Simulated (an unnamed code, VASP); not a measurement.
Two plane-wave programs on InSb

File POSCAR:

```
InSb
1.0
    4.6351943571      0.0000000000      0.0000000000
    0.0000000000      6.5551547240      0.0000000000
    0.0000000000      0.0000000000     21.9527915356
In Sb
4 4
Direct
    0.5000000000      0.5000000000      0.3416422002
    0.0000000000      0.0000000000      0.4472140667
    0.5000000000      0.5000000000      0.5527859333
    0.0000000000      0.0000000000      0.6583577998
    0.0000000000      0.2500000000      0.3416422002
    0.5000000000      0.7500000000      0.4472140667
    0.0000000000      0.2500000000      0.5527859333
    0.5000000000      0.7500000000      0.6583577998
```

File INCAR.step1:

```
PREC     = Accurate       # precision mode
ENCUT    = 440            # plane-wave cutoff, eV
ISMEAR   = 0              # smearing method
SIGMA    = 0.1            # smearing width, eV
LREAL    = False          # projectors in reciprocal space
LASPH    = True           # aspherical terms in the spheres
NELM     = 120            # most SCF steps
LDIPOL   = True         
IDIPOL   = 3            
DIPOL    = 0.5 0.5 0.500
NBANDS   = 46             # bands
GGA      = PE             # functional
ALGO     = Normal         # electronic algorithm
EDIFF    = 1E-5           # SCF threshold, eV
LWAVE    = True           # write WAVECAR
LCHARG   = False          # write CHGCAR
GGA_COMPAT= False        
NELMDL   = -8
```

Contents of INCAR.step2:

```
PREC     = Accurate       # precision mode
ENCUT    = 440            # plane-wave cutoff, eV
EDIFF    = 1E-6           # SCF threshold, eV
ISMEAR   = 0              # smearing method
SIGMA    = 0.1            # smearing width, eV
LREAL    = False          # projectors in reciprocal space
LASPH    = True           # aspherical terms in the spheres
NELM     = 120            # most SCF steps
ALGO     = Normal         # electronic algorithm
ISIF     = 2              # what is computed and relaxed
LWAVE    = False          # write WAVECAR
LCHARG   = True           # write CHGCAR
LDIPOL   = True         
IDIPOL   = 3            
DIPOL    = 0.5 0.5 0.500
METAGGA  = R2SCAN         # meta-GGA
LMIXTAU  = True         
LELF     = True           # ELF
LVHAR    = True         
LVACPOTAV= True         
NBANDS   = 46             # bands
ISTART   = 1            
GGA_COMPAT= False
```

The input KPOINTS:

```
regular mesh
0
Gamma
  8 6 1
```

Input for the unnamed code:

```yaml
crystal:
  lattice:
    - [4.6351943571, 0.0, 0.0]
    - [0.0, 6.555154724, 0.0]
    - [0.0, 0.0, 21.9527915356]
  atoms:
    - { symbol: In, position: [0.5, 0.5, 0.3416422002] }
    - { symbol: Sb, position: [0.0, 0.25, 0.3416422002] }
    - { symbol: In, position: [0.0, 0.0, 0.4472140667] }
    - { symbol: Sb, position: [0.5, 0.75, 0.4472140667] }
    - { symbol: In, position: [0.5, 0.5, 0.5527859333] }
    - { symbol: Sb, position: [0.0, 0.25, 0.5527859333] }
    - { symbol: In, position: [0.0, 0.0, 0.6583577998] }
    - { symbol: Sb, position: [0.5, 0.75, 0.6583577998] }
kpoints:
  mp_grid: { grid: [8, 6, 1] }
hamiltonian:
  xc: r2scan
  pseudopotentials: { kind: paw, source: dft }
scf:
  occupations: { method: gaussian, width: 0.1 }
output:
  forces: true
  eigenvalues: true
  stress: true
efield:
  axis: 3
  dipole_correction: true
  ramp_width: 0.04
```

Alike in both runs: task single point; functional r2SCAN; k mesh 8 × 6 × 1; occupations gaussian, width 0.1 eV; no spin polarisation.

```csv
,VASP,unnamed code
version,VASP 6.6.1,unnamed code
potentials or method,"VASP PAW PBE potentials, release 64 (In_d, Sb)","scalar-relativistic, plane waves"
plane-wave cutoff (eV),440,870
valence electrons in the cell,72,168
```

The unnamed code gave:

```
gap on the k mesh at the Fermi level (eV) : 0.55
rms of the force components (eV/Å)        : 0.441
```

**Question.** Estimate VASP's values.

**Answer.** gap on the k mesh at the Fermi level (eV): 0.53; rms of the force components (eV/Å): 0.438.

VASP's potentials were made for PBE, not for r2SCAN. VASP's potentials hold 72 valence electrons a cell and the unnamed code's 168, so a difference there can come from the potentials and not from the codes.

Spin-orbit coupling is off throughout.

Time and hardware:

|  | unnamed code | VASP |
| --- | --- | --- |
| wall time | 170 s | not given |
| run on | 2 threads | 1 core |
| processor | AMD EPYC 9R45 (Zen 5) | virtual AMD Turin |
| launch command | `dft run input.yaml --threads 2 --pin off --max-ram 5120MiB --backend cpu --events-out ev --progress --plain --runs-dir out` | `mpirun -np 1 vasp_std > vasp.out` |

Each run was timed once on a host shared with other jobs, which can slow it. A time includes anything else that the run computed. The unnamed code was a development build.
